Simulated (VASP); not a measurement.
Input of a VASP 6.6.1 run:

Contents of INCAR:

```
PREC = Accurate
ENCUT = 600
EDIFF = 1E-7
ISMEAR = 0
SIGMA = 0.1
LREAL = False
LASPH = True
NELM = 200
ALGO = Normal
ISIF = 3
LWAVE = False
LCHARG = False
GGA = PE
IBRION = 2
NSW = 100
EDIFFG = -0.01
GGA_COMPAT = False
NELMIN = 4
LMAXMIX = 6
```

KPOINTS

```
Automatic mesh
0
Gamma
  18 18 18
```

POSCAR

```
SmF
1.0
    0.0000000000      2.6124794434      2.6124794434
    2.6124794434      0.0000000000      2.6124794434
    2.6124794434      2.6124794434      0.0000000000
Sm F
1 1
Direct
    0.0000000000      0.0000000000      0.0000000000
    0.5000000000      0.5000000000      0.5000000000
```

Potentials or basis: VASP PAW PBE potentials, release 64 (Sm_3, F), 4f in core.

Run with:

```sh
$ cat potpaw_PBE.64/Sm_3/POTCAR potpaw_PBE.64/F/POTCAR > POTCAR
$ mpirun -np 1 vasp_std > vasp.out
```

**Question.** Estimate the band gap on the k mesh.

**Answer.** Zero (bands 9 and 10 overlap by 1.08 eV).

Final structure:
```xyz
2
Lattice="0.0000 2.6125 2.6125 2.6125 0.0000 2.6125 2.6125 2.6125 0.0000" Properties=species:S:1:pos:R:3 pbc="T T T"
Sm    0.0000    0.0000    0.0000
F     2.6125    2.6125    2.6125
```

Caveat: the relaxation stopped at its first step, so nothing moved; spin-orbit coupling is left out, which moves the levels of the heavy elements; the 4f electrons are frozen in the core, so they carry no moment and show no levels; the run has no spin polarisation. Spin polarisation is off, so any magnetic state and its effect on volume and gap are missing.

Timing: the PBE cell relaxation behind this (2 atoms in its input) needed 89 s (wall time) on one MPI rank of Intel Xeon Platinum 8259CL (Skylake/Cascade Lake). The host was shared with other jobs, which can slow a run.
